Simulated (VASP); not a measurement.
# MnO2 (P-3m1) in VASP: single point with PBE+U

Aim: the single point of MnO2 with PBE+U.

All numbers are computed with VASP 6.6.1; they aren't measurements. Logs are shortened: lines on timing, memory, paths and dates and some standing lists are left out, and cuts for length are marked.

### Step 1. The cell of the first run

The structure is trigonal, space group P-3m1 (No. 164). Conventional cell: a = 3.019 Å, b = 3.019 Å, c = 4.862 Å, α = 90.00°, β = 90.00°, γ = 120.00°. Mn (site symmetry -3m) has 6 O at 2.01 Å within 2.7 Å. Within 2.7 Å of O (site symmetry 3m) lie 3 Mn at 2.01 Å and 3 O at 2.66 Å.

### Step 2. Single point, PBE+U, collinear spin, antiferromagnetic start

Contents of INCAR:

```
PREC = Accurate
ENCUT = 520
EDIFF = 1E-6
ISMEAR = 0
SIGMA = 0.02
LREAL = False
LASPH = True
NELM = 150
ALGO = Normal
ISIF = 2
LWAVE = False
LCHARG = False
ISPIN = 2
MAGMOM = 4 -4 0 0 0 0
LORBIT = 11
LMAXMIX = 4
LDAU = True
LDAUTYPE = 2
LDAUL = 2 -1
LDAUU = 3.9 0
LDAUJ = 0 0
LDAUPRINT = 1
GGA = PE
NBANDS = 38
```

Contents of KPOINTS:

```
Automatic mesh
0
Gamma
  12 12 3
```

Contents of POSCAR:

```
MnO2
1.0
    3.0186084517      0.0000000000      0.0000000000
   -1.5093042259      2.6141916033      0.0000000000
    0.0000000000      0.0000000000      9.7247446044
Mn O
2 4
Direct
    0.0000000000      0.0000000000      0.2500000000
    0.0000000000      0.0000000000      0.7500000000
    0.6666666667      0.3333333333      0.1468537150
    0.3333333333      0.6666666667      0.3531462850
    0.6666666667      0.3333333333      0.6468537150
    0.3333333333      0.6666666667      0.8531462850
```

Potentials or basis: VASP PAW PBE potentials, release 64 (Mn_pv, O).

Run with:

```sh
cat potpaw_PBE.64/Mn_pv/POTCAR potpaw_PBE.64/O/POTCAR > POTCAR
mpirun -np 1 vasp_std > vasp.out
```

OUTCAR:

```text
PREC = Accurate
   ENCUT = 520
   EDIFF = 1E-6
   ISMEAR = 0
   LREAL = False
   LASPH = True
   NELM = 150
   ISIF = 2
   ISPIN = 2
   LORBIT = 11
   GGA = PE

 ion  position               nearest neighbor table
   1  0.000  0.000  0.250-   3 2.01   4 2.01   3 2.01   4 2.01   3 2.01   4 2.01
   2  0.000  0.000  0.750-   5 2.01   6 2.01   5 2.01   6 2.01   5 2.01   6 2.01
   3  0.667  0.333  0.147-   1 2.01   1 2.01   1 2.01
   4  0.333  0.667  0.353-   1 2.01   1 2.01   1 2.01
   5  0.667  0.333  0.647-   2 2.01   2 2.01   2 2.01
   6  0.333  0.667  0.853-   2 2.01   2 2.01   2 2.01

  LATTYP: Found a hexagonal cell.
 ALAT       =     3.0186084517
 C/A-ratio  =     3.2215985478

  Lattice vectors:

 A1 = (   3.0186084517,   0.0000000000,   0.0000000000)
 A2 = (  -1.5093042259,   2.6141916033,   0.0000000000)
 A3 = (   0.0000000000,   0.0000000000,   9.7247446044)

Analysis of symmetry for initial positions (statically):
=====================================================================
 Subroutine PRICEL returns following result:

  LATTYP: Found a hexagonal cell.
 ALAT       =     3.0186084517
 C/A-ratio  =     1.6107992739
[... 12 lines left out ...]
 Subroutine GETGRP returns: Found 12 space group operations
 (whereof 12 operations were pure point group operations)
 out of a pool of 24 trial point group operations.

The static configuration has the point symmetry D_3d.

Analysis of symmetry for dynamics (positions and initial velocities):
=====================================================================
 Subroutine PRICEL returns following result:

  LATTYP: Found a hexagonal cell.
 ALAT       =     3.0186084517
 C/A-ratio  =     1.6107992739
[... 12 lines left out ...]
 Subroutine GETGRP returns: Found 12 space group operations
 (whereof 12 operations were pure point group operations)
 out of a pool of 24 trial point group operations.

The dynamic configuration has the point symmetry D_3d.

Analysis of structural, dynamic, and magnetic symmetry:
=====================================================================
 Subroutine PRICEL returns following result:

  LATTYP: Found a hexagonal cell.
 ALAT       =     3.0186084517
 C/A-ratio  =     1.6107992739
[... 12 lines left out ...]
 Subroutine GETGRP returns: Found 12 space group operations
 (whereof 12 operations were pure point group operations)
 out of a pool of 24 trial point group operations.

The overall configuration has the point symmetry D_3d.

 Subroutine INISYM returns: Found 12 space group operations
 (whereof 12 operations are pure point group operations),
 and found     2 'primitive' translations

----------------------------------------------------------------------------------------

                                     Primitive cell

  volume of cell :      38.3701

  direct lattice vectors                    reciprocal lattice vectors
     3.018608452  0.000000000  0.000000000     0.331278474  0.191263716  0.000000000
    -1.509304226  2.614191603  0.000000000     0.000000000  0.382527432  0.000000000
     0.000000000  0.000000000  4.862372302     0.000000000  0.000000000  0.205660928

  length of vectors
     3.018608452  3.018608452  4.862372302     0.382527432  0.382527432  0.205660928

  position of ions in fractional coordinates (direct lattice)
[... 149 lines left out ...]
  o =  0.0577  v =  0.0000  0.0000  0.0000  0.0000  0.0000  0.6772  0.2620  0.0000  0.6265  0.2832      0.0000  0.0000  0.0000  0.0000  0.0000  0.0000  0.0000  0.0000  0.0000  0.0000
  o =  0.0577  v =  0.0000  0.0000  0.0000  0.0000  0.0000 -0.2832  0.6265  0.0000 -0.2620  0.6772      0.0000  0.0000  0.0000  0.0000  0.0000  0.0000  0.0000  0.0000  0.0000  0.0000
  o =  0.2566  v =  0.0000  0.0000  0.0000  0.0000  0.0000 -0.6266  0.2830 -0.0000  0.6773 -0.2618      0.0000  0.0000  0.0000  0.0000  0.0000  0.0000  0.0000  0.0000  0.0000  0.0000
  o =  0.2566  v =  0.0000  0.0000  0.0000  0.0000  0.0000  0.2618  0.6773 -0.0000 -0.2830 -0.6266      0.0000  0.0000  0.0000  0.0000  0.0000  0.0000  0.0000  0.0000  0.0000  0.0000
  o =  0.6026  v = -0.6061  0.2907  0.0000  0.6957 -0.2533  0.0000  0.0000  0.0000  0.0000  0.0000      0.0000  0.0000  0.0000  0.0000  0.0000  0.0000  0.0000  0.0000  0.0000  0.0000
  o =  0.6026  v =  0.2533  0.6957  0.0000 -0.2907 -0.6061  0.0000  0.0000  0.0000  0.0000  0.0000      0.0000  0.0000  0.0000  0.0000  0.0000  0.0000  0.0000  0.0000  0.0000  0.0000
  o =  0.9565  v =  0.0000  0.0000 -1.0000  0.0000  0.0000  0.0000  0.0000  0.0000  0.0000  0.0000      0.0000  0.0000  0.0000  0.0000  0.0000  0.0000  0.0000  0.0000  0.0000  0.0000
  o =  0.9584  v =  0.6957  0.2532  0.0000  0.6061  0.2907  0.0000  0.0000  0.0000  0.0000  0.0000      0.0000  0.0000  0.0000  0.0000  0.0000  0.0000  0.0000  0.0000  0.0000  0.0000
  o =  0.9584  v = -0.2907  0.6061  0.0000 -0.2532  0.6957  0.0000  0.0000  0.0000  0.0000  0.0000      0.0000  0.0000  0.0000  0.0000  0.0000  0.0000  0.0000  0.0000  0.0000  0.0000

atom =   2  type =  1  l = 2

 onsite density matrix

spin component  1

  0.1494 -0.0000  0.0000 -0.0991 -0.0000
 -0.0000  0.1649 -0.0000 -0.0000 -0.0991
  0.0000 -0.0000  0.0567 -0.0000  0.0000
 -0.0991 -0.0000 -0.0000  0.1649  0.0000
 -0.0000 -0.0991  0.0000  0.0000  0.1494

spin component  2

  0.8049  0.0000  0.0000  0.1762  0.0000
  0.0000  0.7561  0.0000 -0.0000  0.1762
  0.0000  0.0000  0.9565  0.0000  0.0000
  0.1762 -0.0000  0.0000  0.7561 -0.0000
  0.0000  0.1762  0.0000 -0.0000  0.8049

 occupancies and eigenvectors

  o =  0.0567  v = -0.0000 -0.0000  1.0000 -0.0000 -0.0000  0.0000  0.0000  0.0000  0.0000  0.0000      0.0000  0.0000  0.0000  0.0000  0.0000  0.0000  0.0000  0.0000  0.0000  0.0000
  o =  0.0577  v =  0.6773  0.2618  0.0000  0.6266  0.2830  0.0000  0.0000  0.0000  0.0000  0.0000      0.0000  0.0000  0.0000  0.0000  0.0000  0.0000  0.0000  0.0000  0.0000  0.0000
  o =  0.0577  v = -0.2830  0.6266  0.0000 -0.2618  0.6773  0.0000  0.0000  0.0000  0.0000  0.0000      0.0000  0.0000  0.0000  0.0000  0.0000  0.0000  0.0000  0.0000  0.0000  0.0000
  o =  0.2566  v = -0.6266  0.2830 -0.0000  0.6773 -0.2618  0.0000  0.0000  0.0000  0.0000  0.0000      0.0000  0.0000  0.0000  0.0000  0.0000  0.0000  0.0000  0.0000  0.0000  0.0000
  o =  0.2566  v =  0.2618  0.6773 -0.0000 -0.2830 -0.6266  0.0000  0.0000  0.0000  0.0000  0.0000      0.0000  0.0000  0.0000  0.0000  0.0000  0.0000  0.0000  0.0000  0.0000  0.0000
  o =  0.6026  v =  0.0000  0.0000  0.0000  0.0000  0.0000 -0.6061  0.2907  0.0000  0.6957 -0.2532      0.0000  0.0000  0.0000  0.0000  0.0000  0.0000  0.0000  0.0000  0.0000  0.0000
  o =  0.6026  v =  0.0000  0.0000  0.0000  0.0000  0.0000  0.2532  0.6957  0.0000 -0.2907 -0.6061      0.0000  0.0000  0.0000  0.0000  0.0000  0.0000  0.0000  0.0000  0.0000  0.0000
  o =  0.9565  v =  0.0000  0.0000  0.0000  0.0000  0.0000  0.0000  0.0000 -1.0000  0.0000  0.0000      0.0000  0.0000  0.0000  0.0000  0.0000  0.0000  0.0000  0.0000  0.0000  0.0000
  o =  0.9584  v =  0.0000  0.0000  0.0000  0.0000  0.0000  0.6957  0.2532  0.0000  0.6061  0.2907      0.0000  0.0000  0.0000  0.0000  0.0000  0.0000  0.0000  0.0000  0.0000  0.0000
  o =  0.9584  v =  0.0000  0.0000  0.0000  0.0000  0.0000 -0.2907  0.6061  0.0000 -0.2532  0.6957      0.0000  0.0000  0.0000  0.0000  0.0000  0.0000  0.0000  0.0000  0.0000  0.0000

 number of electron      50.0000011 magnetization       0.0000000

 Free energy of the ion-electron system (eV)
  ---------------------------------------------------
  ext. energy  EPLUGINS =         0.00000000
  ---------------------------------------------------
  free energy    TOTEN  =       -42.14506522 eV

  energy without entropy =      -42.14506522  energy(sigma->0) =      -42.14506522

 E-fermi :   1.2678     XC(G=0):  -9.9487

 val. band max:        1.1548938381   @ k =   0.1667   0.0833   0.0000
 cond. band min:       2.5270484170   @ k =   0.0000   0.2500   0.3333
 fundamental gap:      1.3721545789
 Fermi energy:         1.2677508530

 spin component 1

 k-point     1 :       0.0000    0.0000    0.0000
  band No.  band energies     occupation
      1     -49.0506      1.00000
      2     -49.0498      1.00000
      3     -49.0498      1.00000
      4     -45.3074      1.00000
      5     -45.3074      1.00000
      6     -45.1397      1.00000
[... 1913 lines left out ...]
     36      12.3514      0.00000
     37      15.3056      0.00000

 [... further k-points ...]

 [bands above 37 left out]

------------------------ aborting loop because EDIFF is reached ----------------------------------------

  FORCE on cell =-STRESS in cart. coord.  units (eV):
  Direction    XX          YY          ZZ          XY          YZ          ZX
  --------------------------------------------------------------------------------------
  -------------------------------------------------------------------------------------
  Total       -6.6988718     -6.6988718     -4.4977904      0.0000000     -0.0000000      0.0000000
  in kB     -139.8588145   -139.8588145    -93.9047133      0.0000000     -0.0000000      0.0000000
  external PRESSURE =    -124.5407807 kB  Pullay stress =       0.0000000 kB

 VOLUME and BASIS-vectors are now :
 -----------------------------------------------------------------------------
  energy-cutoff  :      520.00
  volume of cell :       76.74
      direct lattice vectors                 reciprocal lattice vectors
     3.018608452  0.000000000  0.000000000     0.331278474  0.191263716  0.000000000
    -1.509304226  2.614191603  0.000000000     0.000000000  0.382527432  0.000000000
     0.000000000  0.000000000  9.724744604     0.000000000  0.000000000  0.102830464

 POSITION                                       TOTAL-FORCE (eV/Angst)
 -----------------------------------------------------------------------------------
      0.00000      0.00000      2.43119         0.000000     -0.000000     -0.000000
      0.00000      0.00000      7.29356         0.000000     -0.000000     -0.000000
      1.50930      0.87140      1.42811         0.000000     -0.000000      1.207438
     -0.00000      1.74279      3.43426         0.000000      0.000000     -1.207438
      1.50930      0.87140      6.29049        -0.000000     -0.000000      1.207438
     -0.00000      1.74279      8.29663        -0.000000      0.000000     -1.207438
 -----------------------------------------------------------------------------------
    total drift:                               -0.000000      0.000000      0.000000

  FREE ENERGIE OF THE ION-ELECTRON SYSTEM (eV)
  ---------------------------------------------------
  free  energy   TOTEN  =       -42.1450652204 eV

  energy  without entropy=      -42.1450652204  energy(sigma->0) =      -42.14506522

 total charge

# of ion       s       p       d       tot
------------------------------------------
    1        0.304   6.351   4.739  11.393
    2        0.304   6.351   4.739  11.393
    3        1.583   3.339   0.000   4.922
    4        1.583   3.339   0.000   4.922
    5        1.583   3.339   0.000   4.922
    6        1.583   3.339   0.000   4.922
--------------------------------------------------
tot          6.939  26.057   9.478  42.474

 magnetization (x)

# of ion       s       p       d       tot
------------------------------------------
    1        0.035   0.041   3.389   3.466
    2       -0.035  -0.041  -3.389  -3.466
    3        0.002  -0.228   0.000  -0.226
    4        0.002  -0.228   0.000  -0.226
    5       -0.002   0.228   0.000   0.226
    6       -0.002   0.228   0.000   0.226
--------------------------------------------------
tot          0.000   0.000   0.000   0.000
```

Wall time 2 min (1 thread of Intel Xeon 6975P-C (Granite Rapids), shared host); peak memory 0.35 GiB.

What came out:

| Property | Result |
| --- | --- |
| Free energy | -42.1451 eV |
| Pressure | -12.5 GPa |
| Largest force | 1.207 eV/Å |
| Band gap on the k mesh | 1.37 eV |
| Net moment | 0.00 μB per cell |
| Site moments | Mn +3.47, -3.47; O -0.23, +0.23 (each value once) μB |
| Valence electrons inside the program's atomic spheres | Mn 11.39; O 4.92 |

Forces on the atoms (eV/Å):
```
Mn   0.000  0.000  0.000
Mn   0.000  0.000  0.000
O    0.000  0.000  1.207
O    0.000  0.000 -1.207
O    0.000  0.000  1.207
O    0.000  0.000 -1.207
```

Levels at points of the mesh, in eV from the valence-band top:
Spin up:
```
           k point  band 22  band 23  band 24  band 25  band 26  band 27  band 28  band 29
(0.00, 0.00, 0.00)    -0.80    -0.40    -0.40    -0.18     2.43     2.43     3.18     3.18
(0.50, 0.00, 0.00)    -1.70    -1.69    -1.36    -0.79     1.72     2.30     3.14     3.69
```
Spin down:
| k point | band 23 | band 24 | band 25 | band 26 | band 27 | band 28 |
| --- | --- | --- | --- | --- | --- | --- |
| (0.00, 0.00, 0.00) | -0.40 | -0.40 | -0.18 | 2.43 | 2.43 | 3.18 |
| (0.50, 0.00, 0.00) | -1.69 | -1.36 | -0.79 | 1.72 | 2.30 | 3.14 |

Eigenvalues of the final occupation matrices:
| site | spin | trace | eigenvalues |
| --- | --- | --- | --- |
| site 1 d | 1 | 4.08 | 0.60 0.60 0.96 0.96 0.96 |
| site 1 d | 2 | 0.69 | 0.06 0.06 0.06 0.26 0.26 |
| site 2 d | 1 | 0.69 | 0.06 0.06 0.06 0.26 0.26 |
| site 2 d | 2 | 4.08 | 0.60 0.60 0.96 0.96 0.96 |

Caveat: the cell stands under tension; forces of over 1 eV/Å act on the atoms, so gaps and moduli don't describe the material at rest. A k mesh can miss the band edges.
